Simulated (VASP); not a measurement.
Write the native input for VASP 6.6.1 that does the following.

```
Task                   : relaxation of cell and atoms
Functional             : PBE
Potentials or basis    : VASP PAW PBE potentials, release 64 (In_d, W_sv, S)
Cutoff                 : 500 eV
k mesh                 : 8 × 8 × 8
Occupations            : gaussian, width 0.1 eV
Spin                   : no spin polarisation
Dipole correction      : no
Further INCAR settings : ALGO = Normal; EDIFF = 1e-07; IBRION = 2; EDIFFG = -0.01; NSW = 100; ISIF = 3
```

The structure of InWS3 lies in POSCAR:

```
InWS3
1.0
    4.7417956555      0.0000000000      0.0000000000
    0.0000000000      3.3587652481      3.4560640558
    0.0000000000     -3.3587652481      3.4560640558
In W S
1 1 3
Direct
    0.0000000000      0.0318252572      0.0318252572
    0.5000000000      0.5106196160      0.5106196160
    0.0000000000      0.4447337197      0.4447337197
    0.5000000000      0.4724608148      0.9791605623
    0.5000000000      0.9791605623      0.4724608148
```

The input as run:

INCAR

```
  PREC = Accurate
  ENCUT = 500
  EDIFF = 1E-7
  ISMEAR = 0
  SIGMA = 0.1
  LREAL = F
  LASPH = T
  NELM = 120
  ALGO = Normal
  ISIF = 3
  LWAVE = F
  LCHARG = F
  GGA = PE
  IBRION = 2
  NSW = 100
  EDIFFG = -0.01
  GGA_COMPAT = F
  NELMIN = 4
```

KPOINTS

```
regular mesh
0
Gamma
  8 8 8
```

Potentials or basis: VASP PAW PBE potentials, release 64 (In_d, W_sv, S).

The run is started by

```console
$ cat potpaw_PBE.64/In_d/POTCAR potpaw_PBE.64/W_sv/POTCAR potpaw_PBE.64/S/POTCAR > POTCAR
$ mpirun -np 1 vasp_std > vasp.out
```

Results of the run:

The relaxed volume is 21.69 Å³/atom. The relaxed cell is a = 4.780 Å, b = 4.763 Å, c = 4.763 Å, α = 89.51°, β = 90.00°, γ = 90.00° and the space group after relaxing (to 0.05 Å) is Amm2 (No. 38). The energy gained by relaxing is 14.9 meV/atom and the ionic steps are 20. The pressure after relaxing is 0.0 GPa and the largest force after relaxing is 0.009 eV/Å.

Run time: 26 min on 1 thread of Intel(R) Xeon(R) 6975P-C (Granite Rapids), on a shared host, peak memory 0.44 GiB.
